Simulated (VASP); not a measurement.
# AlCo (rocksalt type) (Fm-3m) in VASP: further runs

AlCo (rocksalt type) is run at these levels: r2SCAN; tasks: single point.

Everything below comes from runs of VASP 6.6.1. Logs are shortened: lines on timing, memory, paths and dates and some standing lists are left out, and cuts for length are marked.

**1. The cell of the first run**

The structure is cubic, space group Fm-3m (No. 225). The conventional cell has a = 3.881 Å, b = 3.881 Å, c = 3.881 Å, α = 90.00°, β = 90.00°, γ = 90.00°. Co (site symmetry m-3m) has 6 Al at 1.94 Å within 2.6 Å. Al (site symmetry m-3m) has 6 Co at 1.94 Å within 2.6 Å.

**2. Single point, r2SCAN (7.30 Å³/atom)**

File POSCAR:

```
AlCo
1.0
    0.0000000000      1.9403072720      1.9403072720
    1.9403072720      0.0000000000      1.9403072720
    1.9403072720      1.9403072720      0.0000000000
Co Al
1 1
Direct
    0.0000000000      0.0000000000      0.0000000000
    0.5000000000      0.5000000000      0.5000000000
```

File INCAR.step1:

```
PREC = Accurate
ENCUT = 520
ISMEAR = -1
SIGMA = 0.08
LREAL = False
LASPH = True
NELM = 60
NBANDS = 13
GGA = PE
ALGO = Normal
EDIFF = 1E-4
LWAVE = True
LCHARG = False
```

File INCAR.step2:

```
PREC = Accurate
ENCUT = 520
EDIFF = 1E-6
ISMEAR = -1
SIGMA = 0.08
LREAL = False
LASPH = True
NELM = 60
ALGO = Normal
ISIF = 2
LWAVE = False
LCHARG = False
METAGGA = R2SCAN
LMIXTAU = True
NBANDS = 13
ISTART = 1
```

File KPOINTS:

```
Automatic mesh
0
Gamma
  15 15 15
```

Potentials or basis: VASP PAW PBE potentials, release 64 (Co, Al).

On the command line:

```
cat potpaw_PBE.64/Co/POTCAR potpaw_PBE.64/Al/POTCAR > POTCAR
cp INCAR.step1 INCAR
mpirun -np 1 vasp_std > vasp.out
cp INCAR.step2 INCAR
mpirun -np 1 vasp_std > vasp.out
```

OUTCAR:

```text
PREC = Accurate
   ENCUT = 520
   EDIFF = 1E-6
   ISMEAR = -1
   LREAL = False
   LASPH = True
   NELM = 60
   ISIF = 2
   METAGGA = R2SCAN
   ISTART = 1

 ion  position               nearest neighbor table
   1  0.000  0.000  0.000-   2 1.94   2 1.94   2 1.94   2 1.94   2 1.94   2 1.94
   2  0.500  0.500  0.500-   1 1.94   1 1.94   1 1.94   1 1.94   1 1.94   1 1.94

  LATTYP: Found a face centered cubic cell.
 ALAT       =     3.8806145440

  Lattice vectors:

 A1 = (   0.0000000000,   1.9403072720,   1.9403072720)
 A2 = (   1.9403072720,   0.0000000000,   1.9403072720)
 A3 = (   1.9403072720,   1.9403072720,   0.0000000000)

Analysis of symmetry for initial positions (statically):
=====================================================================
 Subroutine PRICEL returns:
 Original cell was already a primitive cell.

 Routine SETGRP: Setting up the symmetry group for a
 face centered cubic supercell.

 Subroutine GETGRP returns: Found 48 space group operations
 (whereof 48 operations were pure point group operations)
 out of a pool of 48 trial point group operations.

The static configuration has the point symmetry O_h .

Analysis of symmetry for dynamics (positions and initial velocities):
=====================================================================
 Subroutine PRICEL returns:
 Original cell was already a primitive cell.

 Routine SETGRP: Setting up the symmetry group for a
 face centered cubic supercell.

 Subroutine GETGRP returns: Found 48 space group operations
 (whereof 48 operations were pure point group operations)
 out of a pool of 48 trial point group operations.

The dynamic configuration has the point symmetry O_h .

 Subroutine INISYM returns: Found 48 space group operations
 (whereof 48 operations are pure point group operations),
 and found     1 'primitive' translations

----------------------------------------------------------------------------------------

                                     Primitive cell

  volume of cell :      14.6097

  direct lattice vectors                    reciprocal lattice vectors
     0.000000000  1.940307272  1.940307272    -0.257691144  0.257691144  0.257691144
     1.940307272  0.000000000  1.940307272     0.257691144 -0.257691144  0.257691144
     1.940307272  1.940307272  0.000000000     0.257691144  0.257691144 -0.257691144

  length of vectors
     2.744008859  2.744008859  2.744008859     0.446334154  0.446334154  0.446334154

  position of ions in fractional coordinates (direct lattice)
     0.000000000  0.000000000  0.000000000
     0.500000000  0.500000000  0.500000000

  ion indices of the primitive-cell ions
   primitive index   ion index
                 1           1
                 2           2

----------------------------------------------------------------------------------------

 KPOINTS: Automatic mesh

Automatic generation of k-mesh.
 Grid dimensions read from file:
 generate k-points for:   15   15   15

 Generating k-lattice:

  Cartesian coordinates                     Fractional coordinates (reciprocal lattice)
    -0.017179410  0.017179410  0.017179410     0.066666667  0.000000000  0.000000000
     0.017179410 -0.017179410  0.017179410     0.000000000  0.066666667  0.000000000
     0.017179410  0.017179410 -0.017179410     0.000000000  0.000000000  0.066666667

  Length of vectors
     0.029755610  0.029755610  0.029755610

  Shift w.r.t. Gamma in fractional coordinates (k-lattice)
     0.000000000  0.000000000  0.000000000

 Subroutine IBZKPT returns following result:
 ===========================================

 Found    120 irreducible k-points:

 Following reciprocal coordinates:
            Coordinates               Weight
  0.000000  0.000000  0.000000      1.000000
  0.066667  0.000000  0.000000      8.000000
  0.133333  0.000000  0.000000      8.000000
  0.200000  0.000000  0.000000      8.000000
  0.266667  0.000000  0.000000      8.000000
  0.333333  0.000000  0.000000      8.000000
[... 16 lines left out ...]
  0.133333  0.133333  0.000000      6.000000
  0.200000  0.133333  0.000000     24.000000
 [... further k-points ...]
   k-points           NKPTS =    120   k-points in BZ     NKDIM =    120   number of bands    NBANDS=     13
   number of dos      NEDOS =    301   number of ions     NIONS =      2
   total plane-waves  NPLWV =   8000
   dimension x,y,z NGX =    20 NGY =   20 NGZ =   20
   dimension x,y,z NGXF=    40 NGYF=   40 NGZF=   40
   ions per type =               1   1
   NGX,Y,Z   is equivalent  to a cutoff of  12.12, 12.12, 12.12 a.u.
   NGXF,Y,Z  is equivalent  to a cutoff of  24.23, 24.23, 24.23 a.u.
 SYSTEM =  unknown system
   PREC   = accura    normal or accurate (medium, high low for compatibility)
   ISTART =      1    job   : 0-new  1-cont  2-samecut
   ICHARG =      0    charge: 1-file 2-atom 10-const
   ISPIN  =      1    spin polarized calculation?
   LNONCOLLINEAR =      F non collinear calculations
   LSORBIT =      F    spin-orbit coupling
   LASPH  =      T    aspherical Exc in radial PAW
   ENCUT  =  520.0 eV  38.22 Ry    6.18 a.u.   5.10  5.10  5.10*2*pi/ulx,y,z
   NELM   =     60;   NELMIN=  2; NELMDL=  0     # of ELM steps
   EDIFF  = 0.1E-05   stopping-criterion for ELM
   LREAL  =      F    real-space projection
   EDIFFG = 0.1E-04   stopping-criterion for IOM
   NSW    =      0    number of steps for IOM
   IBRION =     -1    ionic relax: 0-MD 1-quasi-New 2-CG
   NFREE  =      0    steps in history (QN), initial steepest desc. (CG)
   ISIF   =      2    stress and relaxation
   ISYM   =      2    0-nonsym 1-usesym 2-fastsym
   POTIM  = 0.5000    time-step for ionic-motion
   TEBEG  =    0.0;   TEEND  =   0.0 temperature during run
   PSTRESS=    0.0 pullay stress
   NELECT =      12.0000    total number of electrons
   NUPDOWN=      -1.0000    fix difference up-down
   EMIN   =  10.00;   EMAX   =-10.00  energy-range for DOS
   EFERMI =   0.00;   METHOD = LEGACY
   ISMEAR =    -1;   SIGMA  =   0.08  broadening in eV -4-tet -1-fermi 0-gaus
   EFERMI_NEDOS =   21; number of points for ismear=-14 and -15
   IALGO  =     38    algorithm
   IMIX   =      4    mixing-type and parameters
     AMIX     =   0.40;   BMIX     =  1.00
     AMIX_MAG =   1.60;   BMIX_MAG =  1.00
  volume/ion in A,a.u.               =       7.30        49.30
  Fermi-wavevector in a.u.,A,eV,Ry     =   1.533162  2.897256 31.981664  2.350586
  Thomas-Fermi vector in A             =   2.640268
   LORBIT       =      0    0 simple, 1 ext, 2 COOP (PROOUT), +10 PAW based schemes
   METAGGA = R2SCAN    functional components
   LHFCALC =     F    Hartree Fock is set to
   AEXX    =    0.0000 exact exchange contribution
   IVDW    =     0    specifies the selected vdW correction
   LEPSILON=     F    determine dielectric tensor
   LRPA    =     F    only Hartree local field effects (RPA)
 non-spin polarized calculation
  energy-cutoff  :      520.00
  volume of cell :       14.61
 maximum number of plane-waves:       411
   NGX = 11   NGY = 11   NGZ = 11

 number of electron      11.9999993 magnetization

 Free energy of the ion-electron system (eV)
  ---------------------------------------------------
  ext. energy  EPLUGINS =         0.00000000
  ---------------------------------------------------
  free energy    TOTEN  =       -13.14561036 eV

  energy without entropy =      -13.13651795  energy(sigma->0) =      -13.14106415

 E-fermi :  18.8254     XC(G=0): -15.7882

 val. band max:       18.8219172904   @ k =  -0.3333   0.4000   0.1333
 cond. band min:      18.8891629888   @ k =  -0.4000   0.3333   0.0000
 fundamental gap:      0.0672456984
 Fermi energy:        18.8254162959

 k-point     1 :       0.0000    0.0000    0.0000
  band No.  band energies     occupation
      1       3.2583      2.00000
      2      14.1831      2.00000
      3      14.1831      2.00000
      4      14.1831      2.00000
      5      14.8952      2.00000
      6      14.8952      2.00000
      7      31.5707      0.00000
      8      32.6718      0.00000
      9      32.6718      0.00000
     10      32.6718      0.00000
     11      34.4928      0.00000
     12      34.4928      0.00000
     13      34.4928      0.00000

 k-point     2 :       0.0667    0.0000    0.0000
  band No.  band energies     occupation
      1       3.4071      2.00000
      2      14.0793      2.00000
      3      14.2403      2.00000
      4      14.2403      2.00000
      5      14.8890      2.00000
      6      14.8890      2.00000
      7      30.6500      0.00000
      8      32.1356      0.00000
      9      32.4158      0.00000
     10      32.4158      0.00000
     11      34.8489      0.00000
     12      34.8490      0.00000
     13      35.8829      0.00000

 k-point     3 :       0.1333    0.0000    0.0000
  band No.  band energies     occupation
      1       3.8469      2.00000
      2      13.7908      2.00000
      3      14.3503      2.00000
      4      14.3503      2.00000
      5      14.9322      2.00000
      6      14.9323      2.00000
      7      28.4499      0.00000
      8      31.8874      0.00000
      9      31.8874      0.00000
     10      32.2213      0.00000
     11      35.5949      0.00000
     12      35.5950      0.00000
     13      37.6543      0.00000
[... 305 lines left out ...]
 k-point    23 :       0.1333    0.1333    0.0000
  band No.  band energies     occupation
      1       4.0420      2.00000
      2      13.6189      2.00000
      3      14.5342      2.00000
      4      14.5342      2.00000
      5      14.6009      2.00000
      6      15.0677      2.00000
      7      29.7766      0.00000
      8      29.7766      0.00000
      9      30.2461      0.00000
     10      32.6542      0.00000
     11      35.7470      0.00000
     12      36.9181      0.00000
     13      36.9181      0.00000

 k-point    24 :       0.2000    0.1333    0.0000
  band No.  band energies     occupation
      1       4.5650      2.00000
      2      13.3135      2.00000
      3      14.3790      2.00000
      4      14.6541      2.00000
      5      14.8256      2.00000
      6      15.2419      2.00000
      7      27.7612      0.00000
      8      28.9108      0.00000
      9      30.5717      0.00000
     10      33.0874      0.00000
     11      33.8841      0.00000
     12      37.1001      0.00000
     13      37.6151      0.00000

 [... further k-points ...]

------------------------ aborting loop because EDIFF is reached ----------------------------------------

  FORCE on cell =-STRESS in cart. coord.  units (eV):
  Direction    XX          YY          ZZ          XY          YZ          ZX
  --------------------------------------------------------------------------------------
  -------------------------------------------------------------------------------------
  Total       24.2994367     24.2994367     24.2994367      0.0000000      0.0000000     -0.0000000
  in kB     2664.8039171   2664.8039171   2664.8039171      0.0000000      0.0000000     -0.0000000
  external PRESSURE =    2664.8039171 kB  Pullay stress =       0.0000000 kB

 VOLUME and BASIS-vectors are now :
 -----------------------------------------------------------------------------
  energy-cutoff  :      520.00
  volume of cell :       14.61
      direct lattice vectors                 reciprocal lattice vectors
     0.000000000  1.940307272  1.940307272    -0.257691144  0.257691144  0.257691144
     1.940307272  0.000000000  1.940307272     0.257691144 -0.257691144  0.257691144
     1.940307272  1.940307272  0.000000000     0.257691144  0.257691144 -0.257691144

 POSITION                                       TOTAL-FORCE (eV/Angst)
 -----------------------------------------------------------------------------------
      0.00000      0.00000      0.00000        -0.000000     -0.000000      0.000000
      1.94031      1.94031      1.94031         0.000000      0.000000     -0.000000
 -----------------------------------------------------------------------------------
    total drift:                                0.000000     -0.000000     -0.000000

  FREE ENERGIE OF THE ION-ELECTRON SYSTEM (eV)
  ---------------------------------------------------
  free  energy   TOTEN  =       -13.1456103616 eV

  energy  without entropy=      -13.1365179480  energy(sigma->0) =      -13.14106415
```

Wall time 1.7 min (1 thread of Intel Xeon 8259CL, shared host); peak memory 0.15 GiB.

Results:

```yaml
Free_energy: -13.1456 eV
Pressure: 266.5 GPa
Band_gap_on_the_k_mesh: zero (bands 6 and 7 overlap by 0.16 eV)
```

Levels at points of the mesh, in eV from the Fermi level:
```tsv
k point	band 3	band 4	band 5	band 6	band 7	band 8	band 9	band 10
(0.00, 0.00, 0.00)	-4.64	-4.64	-3.93	-3.93	12.75	13.85	13.85	13.85
```

Caveat: the cell stands under pressure; the PAW data sets were made with another functional, which shifts forces and pressure a little; the run has no spin polarisation.

**3. Single point, r2SCAN (8.50 Å³/atom)**

This run uses another cell than the first one, of 8.50 Å³/atom.

File POSCAR:

```
AlCo
1.0
    0.0000000000      2.0408430472      2.0408430472
    2.0408430472      0.0000000000      2.0408430472
    2.0408430472      2.0408430472      0.0000000000
Co Al
1 1
Direct
    0.0000000000      0.0000000000      0.0000000000
    0.5000000000      0.5000000000      0.5000000000
```

File INCAR.step1:

```
SYSTEM = AlCo
  PREC = Accurate
  ENCUT = 520
  ISMEAR = -1
  SIGMA = 0.08
  LREAL = .FALSE.
  LASPH = .TRUE.
  NELM = 100
  NBANDS = 13
  GGA = PE
  ALGO = Normal
  EDIFF = 1E-4
  LWAVE = .TRUE.
  LCHARG = .FALSE.
```

File INCAR.step2:

```
SYSTEM = AlCo
  PREC = Accurate
  ENCUT = 520
  EDIFF = 1E-6
  ISMEAR = -1
  SIGMA = 0.08
  LREAL = .FALSE.
  LASPH = .TRUE.
  NELM = 100
  ALGO = Normal
  ISIF = 2
  LWAVE = .FALSE.
  LCHARG = .FALSE.
  METAGGA = R2SCAN
  LMIXTAU = .TRUE.
  NBANDS = 13
  ISTART = 1
```

File KPOINTS:

```
Automatic mesh
0
G
  15 15 15
  0 0 0
```

Potentials or basis: VASP PAW PBE potentials, release 64 (Co, Al).

On the command line:

```
cat potpaw_PBE.64/Co/POTCAR potpaw_PBE.64/Al/POTCAR > POTCAR
cp INCAR.step1 INCAR
mpirun -np 1 vasp_std > vasp.out
cp INCAR.step2 INCAR
mpirun -np 1 vasp_std > vasp.out
```

It took 2.1 min on 1 thread of Intel Xeon 8259CL, shared host; peak memory 0.16 GiB.

The run converged. Its results:

```
Free energy            : -16.1374 eV
Pressure               : 146.4 GPa
Band gap on the k mesh : zero (bands 6 and 7 overlap by 0.15 eV)
```

Levels at points of the mesh, in eV from the Fermi level:
```csv
k point,band 2,band 3,band 4,band 5,band 6,band 7,band 8,band 9,band 10,band 11
"(0.00, 0.00, 0.00)",-3.53,-3.53,-3.53,-3.03,-3.03,12.09,12.09,12.09,12.91,14.58
```

Caveat: the cell stands under pressure; the PAW data sets were made with another functional, which shifts forces and pressure a little; the run has no spin polarisation.

**4. Single point, r2SCAN (9.56 Å³/atom)**

This run uses another cell than the first one, of 9.56 Å³/atom.

File POSCAR:

```
AlCo
1.0
    0.0000000000      2.1225623039      2.1225623039
    2.1225623039      0.0000000000      2.1225623039
    2.1225623039      2.1225623039      0.0000000000
Co Al
1 1
Direct
    0.0000000000      0.0000000000      0.0000000000
    0.5000000000      0.5000000000      0.5000000000
```

File INCAR.step1:

```
PREC = Accurate
ENCUT = 520
ISMEAR = -1
SIGMA = 0.08
LREAL = F
LASPH = T
NELM = 60
NBANDS = 13
GGA = PE
ALGO = Normal
EDIFF = 1E-4
LWAVE = T
LCHARG = F
```

File INCAR.step2:

```
PREC = Accurate
ENCUT = 520
EDIFF = 1E-6
ISMEAR = -1
SIGMA = 0.08
LREAL = F
LASPH = T
NELM = 60
ALGO = Normal
ISIF = 2
LWAVE = F
LCHARG = F
METAGGA = R2SCAN
LMIXTAU = T
NBANDS = 13
ISTART = 1
```

File KPOINTS:

```
regular mesh
0
Gamma
  15 15 15
```

On the command line:

```
cat potpaw_PBE.64/Co/POTCAR potpaw_PBE.64/Al/POTCAR > POTCAR
cp INCAR.step1 INCAR
mpirun -np 1 vasp_std > vasp.out
cp INCAR.step2 INCAR
mpirun -np 1 vasp_std > vasp.out
```

It took 2 min on 1 thread of Intel Xeon 8259CL, shared host; peak memory 0.17 GiB.

It converged, with:

```yaml
Free_energy: -17.6371 eV
Pressure: 84.8 GPa
Band_gap_on_the_k_mesh: zero (bands 6 and 7 overlap by 0.14 eV)
```

Levels at points of the mesh, in eV from the Fermi level:
| k point | band 2 | band 3 | band 4 | band 5 | band 6 | band 7 | band 8 | band 9 | band 10 | band 11 |
| --- | --- | --- | --- | --- | --- | --- | --- | --- | --- | --- |
| (0.00, 0.00, 0.00) | -2.85 | -2.85 | -2.85 | -2.48 | -2.48 | 10.85 | 10.85 | 10.85 | 12.90 | 13.78 |

Caveat: the cell stands under pressure; the PAW data sets were made with another functional, which shifts forces and pressure a little; the run has no spin polarisation.

**5. Overview**

```csv
cell,gap on the mesh (eV),pressure (GPa)
"a = 2.744 Å, angles 60.0°, 2 atoms",none,266.5
"a = 2.886 Å, angles 60.0°, 2 atoms",none,146.4
"a = 3.002 Å, angles 60.0°, 2 atoms",none,84.8
```

Alike in all rows: task single point; level r2SCAN; potentials or basis VASP PAW PBE potentials, release 64 (Co, Al); no spin polarisation; k mesh 15 × 15 × 15; cutoff (eV) 520; smearing fermi-dirac 0.08 eV.

Caveats: the cell stands under pressure; the PAW data sets were made with another functional, which shifts forces and pressure a little; the run has no spin polarisation.

Absolute energies hang on the potentials; compare differences alone.

The gap in the log of VASP goes by the Fermi energy; the results here count the filled bands.